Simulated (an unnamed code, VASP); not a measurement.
## Two plane-wave programs on MgSe

Contents of POSCAR:

```
MgSe
1.0
    0.0000000000      2.9684320554      2.9684320554
    2.9684320554      0.0000000000      2.9684320554
    2.9684320554      2.9684320554      0.0000000000
Mg Se
1 1
Direct
    0.0000000000      0.0000000000      0.0000000000
    0.2500000000      0.2500000000      0.2500000000
```

Contents of INCAR.step1:

```
ALGO = Normal
EDIFF = 1E-5
ENCUT = 520
GGA = PE
GGA_COMPAT = False
ISIF = 2
ISMEAR = 0
LASPH = True
LREAL = False
LWAVE = True
NBANDS = 11
NELM = 120
PREC = Accurate
SIGMA = 0.01
```

Contents of INCAR.step2:

```
ALGO = Normal
EDIFF = 1E-6
ENCUT = 520
GGA = PE
GGA_COMPAT = False
HFSCREEN = 0.2079
ISIF = 2
ISMEAR = 0
ISTART = 1
LASPH = True
LCHARG = True
LELF = True
LHFCALC = True
LREAL = False
LVHAR = True
LWAVE = False
NBANDS = 11
NELM = 120
PREC = Accurate
PRECFOCK = Normal
SIGMA = 0.01
```

The input KPOINTS:

```
k-points
0
Gamma
  6 6 6
```

Input for the unnamed code:

```yaml
crystal:
  lattice:
    - [0.0, 2.9684320554, 2.9684320554]
    - [2.9684320554, 0.0, 2.9684320554]
    - [2.9684320554, 2.9684320554, 0.0]
  atoms:
    - { symbol: Mg, position: [0.0, 0.0, 0.0] }
    - { symbol: Se, position: [0.25, 0.25, 0.25] }
basis:
  ecutwfc: 420
kpoints:
  mp_grid: { grid: [6, 6, 6] }
  band_path:
    path:
      - [0.0, 0.0, 0.0]
      - [-0.5, -0.5, 0.0]
      - [-0.375, -0.375, 0.25]
      - [-0.375, 0.0, 0.375]
      - [0.0, 0.0, 0.5]
      - [-0.5, -0.25, 0.25]
    npoints: 1
hamiltonian:
  xc: hse06
  pseudopotentials: { kind: paw, paw: { folder: soft_1 } }
scf:
  occupations: { method: fixed }
  n_extra_bands: 4
output:
  forces: true
  stress: true
  eigenvalues: true
```

Alike in both runs: task single point; functional HSE06; k mesh 6 × 6 × 6; no spin polarisation.

|  | VASP | unnamed code |
| --- | --- | --- |
| version | VASP 6.6.1 | unnamed code |
| potentials or method | VASP PAW PBE potentials, release 64 (Mg, Se) | scalar-relativistic, plane waves, PAW |
| plane-wave cutoff (eV) | 520 | 420 |
| occupations | gaussian, width 0.01 eV | fixed |
| valence electrons in the cell | 8 | 26 |

|  | VASP | unnamed code | unnamed code less VASP |
| --- | --- | --- | --- |
| gap on the k mesh at the Fermi level (eV) | 3.63 | 3.64 | +0.015 |
| least direct gap on the mesh (eV) | 3.63 | 3.64 | +0.015 |
| pressure (GPa) | 0.2 | 0.4 | +0.20 |

VASP's potentials hold 8 valence electrons a cell and the unnamed code's 26, so a difference there can come from the potentials and not from the codes. The unnamed code's warnings: stress exchange threshold loose, stress scf threshold loose.

Time and hardware:

- unnamed code: 81 s of wall time on 2 threads of an Intel Xeon Platinum 8259CL (Skylake/Cascade Lake), started by `dft run input.yaml --threads 2 --pin off --max-ram 5120MiB --backend cpu --events-out ev --progress --plain --runs-dir out`.

Each run was timed once on a host shared with other jobs, which can slow it. A time includes anything else that the run computed. The unnamed code was a development build.
